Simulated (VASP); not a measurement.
# Be2SeO4 (F-43m) in VASP: notebook

Be2SeO4 is run at these levels: PBE; tasks: single point, relaxation of cell and atoms.

Everything below comes from runs of VASP 6.6.1. Logs are shortened: lines on timing, memory, paths and dates and some standing lists are left out, and cuts for length are marked.

### Step 1. The cell of the first run

The structure is cubic, space group F-43m (No. 216). Conventional cell: a = 7.173 Å, b = 7.173 Å, c = 7.173 Å, α = 90.00°, β = 90.00°, γ = 90.00°. Within 2.1 Å of Be (site symmetry -43m) lie 4 O at 1.56 Å. Be (site symmetry -43m) has 4 O at 1.54 Å within 2.1 Å. Within 3.9 Å of Se (site symmetry -43m) lie 12 O at 2.97 Å and 10 Be at 3.11 to 3.59 Å. Within 2.1 Å of O (site symmetry 3m) lie 2 Be at 1.54 to 1.56 Å.

The cell was generated, and may not be a known phase.

### Step 2. Single point, PBE

File INCAR:

```
PREC = Accurate ; ENCUT = 600
EDIFF = 1E-6 ; ISMEAR = 0
SIGMA = 0.15 ; LREAL = F
LASPH = T ; NELM = 120
ALGO = Normal ; ISIF = 2
LWAVE = F ; LCHARG = F
GGA = PE ; NBANDS = 26
GGA_COMPAT = F
```

File KPOINTS:

```
regular mesh
0
Gamma
  3 3 3
```

File POSCAR:

```
Be2SeO4
1.0
    0.0000000000      3.5867102640      3.5867102640
    3.5867102640      0.0000000000      3.5867102640
    3.5867102640      3.5867102640      0.0000000000
Be Se O
2 1 4
Direct
    0.7500000000      0.7500000000      0.7500000000
    0.0000000000      0.0000000000      0.0000000000
    0.2500000000      0.2500000000      0.2500000000
    0.8757207788      0.8757207788      0.8757207788
    0.8757207788      0.8757207788      0.3728376636
    0.8757207788      0.3728376636      0.8757207788
    0.3728376636      0.8757207788      0.8757207788
```

Potentials or basis: VASP PAW PBE potentials, release 64 (Be, Se, O).

Run with:

```sh
cat potpaw_PBE.64/Be/POTCAR potpaw_PBE.64/Se/POTCAR potpaw_PBE.64/O/POTCAR > POTCAR
mpirun -np 1 vasp_std > vasp.out
```

OUTCAR:

```text
PREC = Accurate
   ENCUT = 600
   EDIFF = 1E-6
   ISMEAR = 0
   LREAL = F
   LASPH = T
   NELM = 120
   ISIF = 2
   GGA = PE

 ion  position               nearest neighbor table
   1  0.750  0.750  0.750-   5 1.56   6 1.56   7 1.56   4 1.56
   2  0.000  0.000  0.000-   4 1.54   5 1.54   6 1.54   7 1.54
   3  0.250  0.250  0.250-
   4  0.876  0.876  0.876-   2 1.54   1 1.56
   5  0.876  0.876  0.373-   2 1.54   1 1.56
   6  0.876  0.373  0.876-   2 1.54   1 1.56
   7  0.373  0.876  0.876-   2 1.54   1 1.56

  LATTYP: Found a face centered cubic cell.
 ALAT       =     7.1734205280

  Lattice vectors:

 A1 = (   0.0000000000,   3.5867102640,   3.5867102640)
 A2 = (   3.5867102640,   0.0000000000,   3.5867102640)
 A3 = (   3.5867102640,   3.5867102640,   0.0000000000)

Analysis of symmetry for initial positions (statically):
=====================================================================
 Subroutine PRICEL returns:
 Original cell was already a primitive cell.

 Routine SETGRP: Setting up the symmetry group for a
 face centered cubic supercell.

 Subroutine GETGRP returns: Found 24 space group operations
 (whereof 24 operations were pure point group operations)
 out of a pool of 48 trial point group operations.

The static configuration has the point symmetry T_d .

Analysis of symmetry for dynamics (positions and initial velocities):
=====================================================================
 Subroutine PRICEL returns:
 Original cell was already a primitive cell.

 Routine SETGRP: Setting up the symmetry group for a
 face centered cubic supercell.

 Subroutine GETGRP returns: Found 24 space group operations
 (whereof 24 operations were pure point group operations)
 out of a pool of 48 trial point group operations.

The dynamic configuration has the point symmetry T_d .

 Subroutine INISYM returns: Found 24 space group operations
 (whereof 24 operations are pure point group operations),
 and found     1 'primitive' translations

----------------------------------------------------------------------------------------

                                     Primitive cell

  volume of cell :      92.2824

  direct lattice vectors                    reciprocal lattice vectors
     0.000000000  3.586710264  3.586710264    -0.139403510  0.139403510  0.139403510
     3.586710264  0.000000000  3.586710264     0.139403510 -0.139403510  0.139403510
     3.586710264  3.586710264  0.000000000     0.139403510  0.139403510 -0.139403510

  length of vectors
     5.072374300  5.072374300  5.072374300     0.241453962  0.241453962  0.241453962

  position of ions in fractional coordinates (direct lattice)
     0.750000000  0.750000000  0.750000000
     0.000000000  0.000000000  0.000000000
     0.250000000  0.250000000  0.250000000
     0.875720779  0.875720779  0.875720779
     0.875720779  0.875720779  0.372837664
     0.875720779  0.372837664  0.875720779
     0.372837664  0.875720779  0.875720779

  ion indices of the primitive-cell ions
   primitive index   ion index
                 1           1
                 2           2
                 3           3
                 4           4
                 5           5
                 6           6
                 7           7

----------------------------------------------------------------------------------------

 KPOINTS: regular mesh

Automatic generation of k-mesh.
 Grid dimensions read from file:
 generate k-points for:    3    3    3

 Generating k-lattice:

  Cartesian coordinates                     Fractional coordinates (reciprocal lattice)
    -0.046467837  0.046467837  0.046467837     0.333333333  0.000000000  0.000000000
     0.046467837 -0.046467837  0.046467837     0.000000000  0.333333333  0.000000000
     0.046467837  0.046467837 -0.046467837     0.000000000  0.000000000  0.333333333

  Length of vectors
     0.080484654  0.080484654  0.080484654

  Shift w.r.t. Gamma in fractional coordinates (k-lattice)
     0.000000000  0.000000000  0.000000000

 Subroutine IBZKPT returns following result:
 ===========================================

 Found      4 irreducible k-points:

 Following reciprocal coordinates:
            Coordinates               Weight
  0.000000  0.000000  0.000000      1.000000
  0.333333  0.000000  0.000000      8.000000
  0.333333  0.333333  0.000000      6.000000
 -0.333333  0.333333  0.000000     12.000000
   k-points           NKPTS =      4   k-points in BZ     NKDIM =      4   number of bands    NBANDS=     26
   number of dos      NEDOS =    301   number of ions     NIONS =      7
   total plane-waves  NPLWV =  74088
   dimension x,y,z NGX =    42 NGY =   42 NGZ =   42
   dimension x,y,z NGXF=    84 NGYF=   84 NGZF=   84
   ions per type =               2   1   4
   NGX,Y,Z   is equivalent  to a cutoff of  13.77, 13.77, 13.77 a.u.
   NGXF,Y,Z  is equivalent  to a cutoff of  27.53, 27.53, 27.53 a.u.
 SYSTEM =  unknown system
   PREC   = accura    normal or accurate (medium, high low for compatibility)
   ISTART =      0    job   : 0-new  1-cont  2-samecut
   ICHARG =      2    charge: 1-file 2-atom 10-const
   ISPIN  =      1    spin polarized calculation?
   LNONCOLLINEAR =      F non collinear calculations
   LSORBIT =      F    spin-orbit coupling
   LASPH  =      T    aspherical Exc in radial PAW
   ENCUT  =  600.0 eV  44.10 Ry    6.64 a.u.  10.13 10.13 10.13*2*pi/ulx,y,z
   NELM   =    120;   NELMIN=  2; NELMDL= -5     # of ELM steps
   EDIFF  = 0.1E-05   stopping-criterion for ELM
   LREAL  =      F    real-space projection
[... 7 lines left out ...]
   TEBEG  =    0.0;   TEEND  =   0.0 temperature during run
   PSTRESS=    0.0 pullay stress
   NELECT =      34.0000    total number of electrons
   NUPDOWN=      -1.0000    fix difference up-down
   EMIN   =  10.00;   EMAX   =-10.00  energy-range for DOS
   EFERMI =   0.00;   METHOD = LEGACY
   ISMEAR =     0;   SIGMA  =   0.15  broadening in eV -4-tet -1-fermi 0-gaus
   EFERMI_NEDOS =   21; number of points for ismear=-14 and -15
   IALGO  =     38    algorithm
   IMIX   =      4    mixing-type and parameters
     AMIX     =   0.40;   BMIX     =  1.00
     AMIX_MAG =   1.60;   BMIX_MAG =  1.00
  volume/ion in A,a.u.               =      13.18        88.96
  Fermi-wavevector in a.u.,A,eV,Ry     =   1.173622  2.217824 18.740504  1.377388
  Thomas-Fermi vector in A             =   2.310032
   LORBIT       =      0    0 simple, 1 ext, 2 COOP (PROOUT), +10 PAW based schemes
   GGA     = PE    functional components
   LHFCALC =     F    Hartree Fock is set to
   AEXX    =    0.0000 exact exchange contribution
   IVDW    =     0    specifies the selected vdW correction
   LEPSILON=     F    determine dielectric tensor
   LRPA    =     F    only Hartree local field effects (RPA)
 non-spin polarized calculation
 Gauss-broadening in eV      SIGMA  =   0.15
  energy-cutoff  :      600.00
  volume of cell :       92.28
 maximum number of plane-waves:      3119
 NGX is ok and might be reduce to    42

 number of electron      34.0000005 magnetization

 Free energy of the ion-electron system (eV)
  ---------------------------------------------------
  ext. energy  EPLUGINS =         0.00000000
  ---------------------------------------------------
  free energy    TOTEN  =       -35.57403431 eV

  energy without entropy =      -35.44729925  energy(sigma->0) =      -35.51066678

 E-fermi :   0.2610     XC(G=0):  -8.9777

 val. band max:        0.2496863143   @ k =  -0.3333   0.3333   0.0000
 cond. band min:       0.4711804354   @ k =   0.0000   0.0000   0.0000
 fundamental gap:      0.2214941211
 Fermi energy:         0.2610072875

 k-point     1 :       0.0000    0.0000    0.0000
  band No.  band energies     occupation
      1     -17.7780      2.00000
      2     -16.1918      2.00000
      3     -16.1918      2.00000
      4     -16.1918      2.00000
      5     -11.9273      2.00000
      6      -5.5678      2.00000
[... 18 lines left out ...]
     25      12.4006      0.00000
     26      12.4006      0.00000

 k-point     2 :       0.3333    0.0000    0.0000
  band No.  band energies     occupation
      1     -17.5159      2.00000
      2     -16.5195      2.00000
      3     -16.2045      2.00000
      4     -16.2045      2.00000
      5     -12.0397      2.00000
      6      -5.2187      2.00000
[... 18 lines left out ...]
     25      12.9194      0.00000
     26      12.9194      0.00000

 k-point     3 :       0.3333    0.3333    0.0000
  band No.  band energies     occupation
      1     -17.4042      2.00000
      2     -16.6193      2.00000
      3     -16.2221      2.00000
      4     -16.2221      2.00000
      5     -12.0958      2.00000
      6      -4.9059      2.00000
[... 18 lines left out ...]
     25      11.7661      0.00000
     26      13.4385      0.00000

 k-point     4 :      -0.3333    0.3333    0.0000
  band No.  band energies     occupation
      1     -17.2017      2.00000
      2     -16.8286      2.00000
      3     -16.2509      2.00000
      4     -16.2197      2.00000
      5     -12.1235      2.00000
      6      -4.7676      2.00000
[... 18 lines left out ...]
     25      12.5831      0.00000
     26      13.0698      0.00000

------------------------ aborting loop because EDIFF is reached ----------------------------------------

  FORCE on cell =-STRESS in cart. coord.  units (eV):
  Direction    XX          YY          ZZ          XY          YZ          ZX
  --------------------------------------------------------------------------------------
  -------------------------------------------------------------------------------------
  Total        0.1432169      0.1432169      0.1432169     -0.0000000      0.0000000      0.0000000
  in kB        2.4864854      2.4864854      2.4864854     -0.0000000      0.0000000      0.0000000
  external PRESSURE =       2.4864854 kB  Pullay stress =       0.0000000 kB

 VOLUME and BASIS-vectors are now :
 -----------------------------------------------------------------------------
  energy-cutoff  :      600.00
  volume of cell :       92.28
      direct lattice vectors                 reciprocal lattice vectors
     0.000000000  3.586710264  3.586710264    -0.139403510  0.139403510  0.139403510
     3.586710264  0.000000000  3.586710264     0.139403510 -0.139403510  0.139403510
     3.586710264  3.586710264  0.000000000     0.139403510  0.139403510 -0.139403510

 POSITION                                       TOTAL-FORCE (eV/Angst)
 -----------------------------------------------------------------------------------
      5.38007      5.38007      5.38007        -0.000000     -0.000000     -0.000000
      0.00000      0.00000      0.00000        -0.000000     -0.000000     -0.000000
      1.79336      1.79336      1.79336        -0.000000     -0.000000     -0.000000
      6.28191      6.28191      6.28191        -0.017177     -0.017177     -0.017177
      4.47822      4.47822      6.28191         0.017177      0.017177     -0.017177
      4.47822      6.28191      4.47822         0.017177     -0.017177      0.017177
      6.28191      4.47822      4.47822        -0.017177      0.017177      0.017177
 -----------------------------------------------------------------------------------
    total drift:                               -0.000001     -0.000001     -0.000001

  FREE ENERGIE OF THE ION-ELECTRON SYSTEM (eV)
  ---------------------------------------------------
  free  energy   TOTEN  =       -35.5740343063 eV

  energy  without entropy=      -35.4472992478  energy(sigma->0) =      -35.51066678
```

It took 44 s on 1 thread of Intel Xeon 8481C, shared host; peak memory 0.25 GiB.

Results:

| Item | Value |
| --- | --- |
| Free energy | -35.5740 eV |
| Pressure | 0.2 GPa |
| Largest force | 0.030 eV/Å |
| Band gap on the k mesh | zero (bands 17 and 18 overlap by 0.23 eV) |

Forces in eV/Å, atoms in the order of the input:
```
Be   0.000  0.000  0.000
Be   0.000  0.000  0.000
Se   0.000  0.000  0.000
O   -0.017 -0.017 -0.017
O    0.017  0.017 -0.017
O    0.017 -0.017  0.017
O   -0.017  0.017  0.017
```

Caveat: the k points lie up to 0.51 Å⁻¹ apart; semilocal functionals underestimate gaps, and a narrow one can read as zero.

### Step 3. Relaxation of cell and atoms, PBE

This run uses another cell than the first one, of 12.70 Å³/atom.

File INCAR:

```
SYSTEM = Be2SeO4
PREC = Accurate
ENCUT = 600
EDIFF = 1E-7
ISMEAR = 0
SIGMA = 0.15
LREAL = .False.
LASPH = .True.
NELM = 120
ALGO = Normal
ISIF = 3
LWAVE = .False.
LCHARG = .False.
GGA = PE
IBRION = 2
NSW = 36
EDIFFG = -0.08
GGA_COMPAT = .False.
NELMIN = 4
```

File KPOINTS:

```
regular mesh
0
Gamma
  3 3 3
  0 0 0
```

File POSCAR:

```
Be2SeO4
1.0
    0.0000000000      3.5421341200      3.5421341200
    3.5421341200      0.0000000000      3.5421341200
    3.5421341200      3.5421341200      0.0000000000
Be Se O
2 1 4
Direct
    0.7500000000      0.7500000000      0.7500000000
    0.0000000000      0.0000000000      0.0000000000
    0.2500000000      0.2500000000      0.2500000000
    0.8770014500      0.8770014500      0.8770014500
    0.8770014500      0.8770014500      0.3689956400
    0.8770014500      0.3689956400      0.8770014500
    0.3689956400      0.8770014500      0.8770014500
```

Potentials or basis: VASP PAW PBE potentials, release 64 (Be, Se, O).

Run with:

```sh
cat potpaw_PBE.64/Be/POTCAR potpaw_PBE.64/Se/POTCAR potpaw_PBE.64/O/POTCAR > POTCAR
mpirun -np 1 vasp_std > vasp.out
```

OUTCAR:

```text
SYSTEM = Be2SeO4
   PREC = Accurate
   ENCUT = 600
   EDIFF = 1E-7
   ISMEAR = 0
   LREAL = .False.
   LASPH = .True.
   NELM = 120
   ISIF = 3
   GGA = PE
   IBRION = 2
   NSW = 36
   EDIFFG = -0.08
   NELMIN = 4

 ion  position               nearest neighbor table
   1  0.750  0.750  0.750-   4 1.56   5 1.56   6 1.56   7 1.56
   2  0.000  0.000  0.000-   5 1.51   6 1.51   7 1.51   4 1.51
   3  0.250  0.250  0.250-
   4  0.877  0.877  0.877-   2 1.51   1 1.56
   5  0.877  0.877  0.369-   2 1.51   1 1.56
   6  0.877  0.369  0.877-   2 1.51   1 1.56
   7  0.369  0.877  0.877-   2 1.51   1 1.56

  LATTYP: Found a face centered cubic cell.
 ALAT       =     7.0842682400

  Lattice vectors:

 A1 = (   0.0000000000,   3.5421341200,   3.5421341200)
[... 173 lines left out ...]
  --------------------------------------------------------------------------------------
  -------------------------------------------------------------------------------------
  Total        2.1781733      2.1781733      2.1781733     -0.0000000     -0.0000000     -0.0000000
  in kB       39.2625063     39.2625063     39.2625063     -0.0000000     -0.0000000     -0.0000000
  external PRESSURE =      39.2625063 kB  Pullay stress =       0.0000000 kB
[... 110 lines left out ...]
--------------------------------------- Ionic step        4  -------------------------------------------

 number of electron      33.9999994 magnetization

 Free energy of the ion-electron system (eV)
  ---------------------------------------------------
  ext. energy  EPLUGINS =         0.00000000
  ---------------------------------------------------
  free energy    TOTEN  =       -35.56792904 eV

  energy without entropy =      -35.44062075  energy(sigma->0) =      -35.50427490

 E-fermi :   0.2076     XC(G=0):  -8.9487

 val. band max:        0.1954274788   @ k =  -0.3333   0.3333   0.0000
 cond. band min:       0.4165826734   @ k =   0.0000   0.0000   0.0000
 fundamental gap:      0.2211551946
 Fermi energy:         0.2075652894

 k-point     1 :       0.0000    0.0000    0.0000
  band No.  band energies     occupation
      1     -17.7977      2.00000
      2     -16.2300      2.00000
      3     -16.2300      2.00000
      4     -16.2300      2.00000
      5     -11.9721      2.00000
      6      -5.5962      2.00000
[... 119 lines left out ...]
  FREE ENERGIE OF THE ION-ELECTRON SYSTEM (eV)
  ---------------------------------------------------
  free  energy   TOTEN  =       -35.5679290409 eV

  energy  without entropy=      -35.4406207532  energy(sigma->0) =      -35.50427490

 reached required accuracy - stopping structural energy minimisation
```

OSZICAR:

```text
N       E                     dE             d eps       ncg     rms          rms(c)
DAV:   1     0.232998486149E+03    0.23300E+03   -0.19385E+04   168   0.165E+03
DAV:   2    -0.338164872312E+02   -0.26681E+03   -0.25508E+03   235   0.342E+02
DAV:   3    -0.517459113029E+02   -0.17929E+02   -0.17839E+02   188   0.101E+02
[... 51 lines left out ...]
DAV:   7    -0.355679292031E+02    0.10351E-03   -0.55361E-05   178   0.609E-02    0.481E-03
DAV:   8    -0.355679294856E+02   -0.28251E-06   -0.77807E-06   168   0.186E-02    0.290E-03
DAV:   9    -0.355679291737E+02    0.31194E-06   -0.28135E-07   136   0.391E-03    0.236E-03
DAV:  10    -0.355679289945E+02    0.17919E-06   -0.56367E-08   104   0.214E-03    0.811E-04
DAV:  11    -0.355679290409E+02   -0.46393E-07   -0.29960E-08   109   0.143E-03
   4 F= -.35567929E+02 E0= -.35504275E+02  d E =-.873221E-02
```

Wall time 64 s (1 thread of Intel Xeon 8481C, shared host); peak memory 0.25 GiB.

Results:

```yaml
Free_energy: -35.5679 eV
Relaxed_volume: 13.27 Å³/atom
Relaxed_cell: a = 5.084 Å, b = 5.084 Å, c = 5.084 Å, α = 60.00°, β = 60.00°, γ = 60.00°
Space_group_after_relaxing_to_0.1_Å: F-43m (No. 216)
Energy_gained_by_relaxing: 9.9 meV/atom
Ionic_steps: 4
Pressure_after_relaxing: -0.3 GPa
Largest_force_after_relaxing: 0.041 eV/Å
Band_gap_on_the_k_mesh: zero (bands 17 and 18 overlap by 0.23 eV)
```

Forces in eV/Å, atoms in the order of the input:
```
Be   0.000  0.000  0.000
Be   0.000  0.000  0.000
Se   0.000  0.000  0.000
O   -0.024 -0.024 -0.024
O    0.024  0.024 -0.024
O    0.024 -0.024  0.024
O   -0.024  0.024  0.024
```

Step by step:
```csv
step,energy change (eV),largest force (eV/Å),pressure (GPa),volume (Å³)
1,0.0000,0.8109,3.93,88.88
2,-0.0233,0.9888,-0.24,92.95
3,-0.0604,0.2370,1.42,91.10
4,-0.0691,0.0409,-0.27,92.91
```

Final structure:
```yaml
crystal:
  lattice:
    - [0.00000, 3.59484, 3.59484]
    - [3.59484, 0.00000, 3.59484]
    - [3.59484, 3.59484, 0.00000]
  atoms:
    - { symbol: Be, position: [0.75000, 0.75000, 0.75000] }
    - { symbol: Be, position: [0.00000, 0.00000, 0.00000] }
    - { symbol: Se, position: [0.25000, 0.25000, 0.25000] }
    - { symbol: O, position: [0.87575, 0.87575, 0.87575] }
    - { symbol: O, position: [0.87575, 0.87575, 0.37275] }
    - { symbol: O, position: [0.87575, 0.37275, 0.87575] }
    - { symbol: O, position: [0.37275, 0.87575, 0.87575] }
```

Caveat: the k points lie up to 0.50 Å⁻¹ apart in the final cell; semilocal functionals underestimate gaps, and a narrow one can read as zero; the relaxation stopped at a loose force limit of 0.08 eV/Å, so its end isn't a converged minimum.

The gap in the log of VASP goes by the Fermi energy; the results here count the filled bands.